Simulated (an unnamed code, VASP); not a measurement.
**ZrH in VASP and in the unnamed code**

The input INCAR:

```
SYSTEM = ZrH
ALGO = Fast ; EDIFF = 1E-6
ENCUT = 520 ; GGA = PS
ISIF = 2 ; ISMEAR = 0
LASPH = .TRUE. ; LCHARG = .TRUE.
LELF = .TRUE. ; LREAL = .FALSE.
LVHAR = .TRUE. ; LWAVE = .FALSE.
NBANDS = 21 ; NELM = 80
PREC = Accurate ; SIGMA = 0.1
```

Contents of KPOINTS:

```
k-points
0
G
  16 16 10
  0 0 0
```

The input POSCAR:

```
ZrH
1.0
    3.1902763252      0.0000000000      0.0000000000
    0.0000000000      3.1902763252      0.0000000000
    0.0000000000      0.0000000000      5.1402225016
Zr H
2 2
Direct
    0.0000000000      0.5000000000      0.0000000000
    0.5000000000      0.0000000000      0.5000000000
    0.0000000000      0.0000000000      0.7500000000
    0.0000000000      0.0000000000      0.2500000000
```

Input for the unnamed code:

```yaml
crystal:
  lattice:
    - [3.1902763252, 0.0, 0.0]
    - [0.0, 3.1902763252, 0.0]
    - [0.0, 0.0, 5.1402225016]
  atoms:
    - { symbol: Zr, position: [0.0, 0.5, 0.0] }
    - { symbol: Zr, position: [0.5, 0.0, 0.5] }
    - { symbol: H, position: [0.0, 0.0, 0.75] }
    - { symbol: H, position: [0.0, 0.0, 0.25] }
basis:
  ecutwfc: 420
kpoints:
  mp_grid: { grid: [16, 16, 10] }
hamiltonian:
  xc: pbesol
scf:
  occupations: { method: gaussian, width: 0.1 }
output:
  forces: true
  stress: true
  eigenvalues: true
```

Change from the starting cell: strain along c alone, the other axes held, atoms relaxed: +3.0 %.

Alike in both runs: task single point; functional PBEsol; k mesh 16 × 16 × 10; occupations gaussian, width 0.1 eV; no spin polarisation.

|  | VASP | unnamed code |
| --- | --- | --- |
| version | VASP 6.6.1 | unnamed code |
| potentials or method | VASP PAW PBE potentials, release 64 (Zr_sv, H) | scalar-relativistic, plane waves, PAW |
| plane-wave cutoff (eV) | 520 | 420 |
| valence electrons in the cell | 26 | 26 |

|  | VASP | unnamed code | unnamed code less VASP |
| --- | --- | --- | --- |
| gap on the k mesh at the Fermi level (eV) | none | none | - |
| pressure (GPa) | -3.6 | -3.6 | -0.04 |
| traceless stress, the component that is largest in VASP (GPa) | -1.99 | -1.99 | -0.005 |

VASP's potentials were made for PBE, not for PBEsol. A gap of «none» marks a metal or a gap that the smearing closes.

Run times:

|  | VASP | unnamed code |
| --- | --- | --- |
| wall time | not given | 10 s |
| run on | 1 core | 1 thread |
| processor | virtual AMD Turin | Intel Xeon Platinum 8259CL (Skylake/Cascade Lake) |
| launch command | `mpirun -np 1 vasp_std > vasp.out` | `dft run input.yaml --threads 1 --pin off --max-ram 2560MiB --backend cpu --events-out ev --progress --plain --runs-dir out` |

Each run was timed once on a shared host, so it is rough. A run may also have computed things that aren't shown. The unnamed code was a development build.
